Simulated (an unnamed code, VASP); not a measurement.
**Two plane-wave programs on Au3C**

Contents of INCAR:

```
PREC     = Accurate       # precision mode
ENCUT    = 520            # plane-wave cutoff, eV
EDIFF    = 1E-7           # SCF threshold, eV
ISMEAR   = 0              # smearing method
SIGMA    = 0.1            # smearing width, eV
LREAL    = False          # projectors in reciprocal space
LASPH    = True           # aspherical terms in the spheres
NELM     = 80             # most SCF steps
ALGO     = Normal         # electronic algorithm
ISIF     = 2              # what is computed and relaxed
LWAVE    = False          # write WAVECAR
LCHARG   = False          # write CHGCAR
LDIPOL   = True         
IDIPOL   = 3            
DIPOL    = 0.5 0.5 0.340
GGA      = PE             # functional
NBANDS   = 26             # bands
```

The input KPOINTS:

```
regular mesh
0
Gamma
  9 9 1
```

Contents of POSCAR:

```
Au3C
1.0
    2.9402049748      0.0000000000      0.0000000000
   -1.4701024874      2.5462922005      0.0000000000
    0.0000000000      0.0000000000     21.8974947720
Au C
3 1
Direct
    0.6666666667      0.3333333333      0.1826692981
    0.3333333333      0.6666666667      0.2945190844
    0.0000000000      0.0000000000      0.4063247812
    0.6666666667     -0.6666666667      0.4771091342
```

Input for the unnamed code:

```yaml
crystal:
  lattice:
    - [2.9402049748, 0.0, 0.0]
    - [-1.4701024874, 2.5462922005, 0.0]
    - [0.0, 0.0, 21.897494772]
  atoms:
    - { symbol: Au, position: [0.6666666667, 0.3333333333, 0.1826692981] }
    - { symbol: Au, position: [0.3333333333, 0.6666666667, 0.2945190844] }
    - { symbol: Au, position: [0.0, 0.0, 0.4063247812] }
    - { symbol: C, position: [0.6666666667, -0.6666666667, 0.4771091342] }
basis:
  ecutwfc: 420
kpoints:
  mp_grid: { grid: [9, 9, 1] }
hamiltonian:
  xc: pbe
scf:
  occupations: { method: gaussian, width: 0.1 }
output:
  forces: true
  eigenvalues: true
efield:
  axis: 3
  dipole_correction: true
  ramp_width: 0.04
```

Alike in both runs: task single point; functional PBE; k mesh 9 × 9 × 1; occupations gaussian, width 0.1 eV; no spin polarisation.

```csv
,VASP,unnamed code
version,VASP 6.6.1,unnamed code
potentials or method,"VASP PAW PBE potentials, release 64 (Au, C)","scalar-relativistic, plane waves, PAW"
plane-wave cutoff (eV),520,420
valence electrons in the cell,37,61
```

The unnamed code gave:

```
gap on the k mesh at the Fermi level (eV) : none
rms of the force components (eV/Å)        : 0.638
```

Which values does VASP return?

gap on the k mesh at the Fermi level (eV): none; rms of the force components (eV/Å): 0.633.

Atom by atom the forces differ by 0.006 eV/Å (rms over components). A gap of «none» marks a metal or a gap that the smearing closes. VASP's potentials hold 37 valence electrons a cell and the unnamed code's 61, so a difference there can come from the potentials and not from the codes.

Neither program's run includes spin-orbit coupling.

Run times:

|  | unnamed code | VASP |
| --- | --- | --- |
| wall time | 4.8 s | not given |
| run on | 1 thread | 1 core |
| processor | Intel Xeon Platinum 8488C (Sapphire Rapids) | Intel Xeon Platinum 8259CL (Skylake/Cascade Lake) |
| launch command | `dft run input.yaml --threads 1 --pin off --max-ram 3072MiB --backend cpu --events-out ev --progress --plain --runs-dir out` | `mpirun -np 1 vasp_std > vasp.out` |

Each run was timed once on a shared host, so it is rough. A time includes anything else that the run computed. The unnamed code was a development build. These times show the scale of the cost.
